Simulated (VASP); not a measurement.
Input of a VASP 6.6.1 run:

INCAR

```
SYSTEM = Ta
PREC = Accurate
ENCUT = 400
EDIFF = 1E-6
ISMEAR = -1
SIGMA = 0.08
LREAL = .False.
LASPH = .True.
NELM = 120
ALGO = Normal
ISIF = 2
LWAVE = .False.
LCHARG = .False.
LDIPOL = .True.
IDIPOL = 3
DIPOL = 0.5 0.5 0.500
GGA = PE
NBANDS = 24
GGA_COMPAT = .False.
NELMDL = -8
```

KPOINTS

```
regular mesh
0
Gamma
  9 9 1
  0 0 0
```

File POSCAR:

```
Ta
1.0
    4.6945593018      0.0000000000      0.0000000000
   -2.3472796509      4.0656076149      0.0000000000
    0.0000000000      0.0000000000     17.9165000000
Ta
3
Direct
    0.1666666665      0.3333333335      0.4465145032
    0.5000000005      0.9999999995      0.4999999998
    0.8333333335      0.6666666665      0.5534854968
```

Potentials or basis: VASP PAW PBE potentials, release 64 (Ta_pv).

Command:

```sh
$ cat potpaw_PBE.64/Ta_pv/POTCAR > POTCAR
$ mpirun -np 1 vasp_std > vasp.out
```

Question: Estimate the largest force.

Answer: 2.399 eV/Å.

Question: Estimate the band gap on the k mesh.

Answer: Zero (an odd number of electrons rules out a gap without spin polarisation).

Forces in eV/Å, atoms in the order of the input:
```
Ta   0.000  0.000  2.399
Ta   0.000  0.000  0.000
Ta   0.000  0.000 -2.399
```

Caveat: spin-orbit coupling is left out, which moves the levels of the heavy elements.

Time and hardware: the PBE single point behind this (3 atoms in its input) needed 3.6 min (wall time) on one MPI rank of Intel Xeon 8481C. The host was shared with other jobs, which can slow a run.
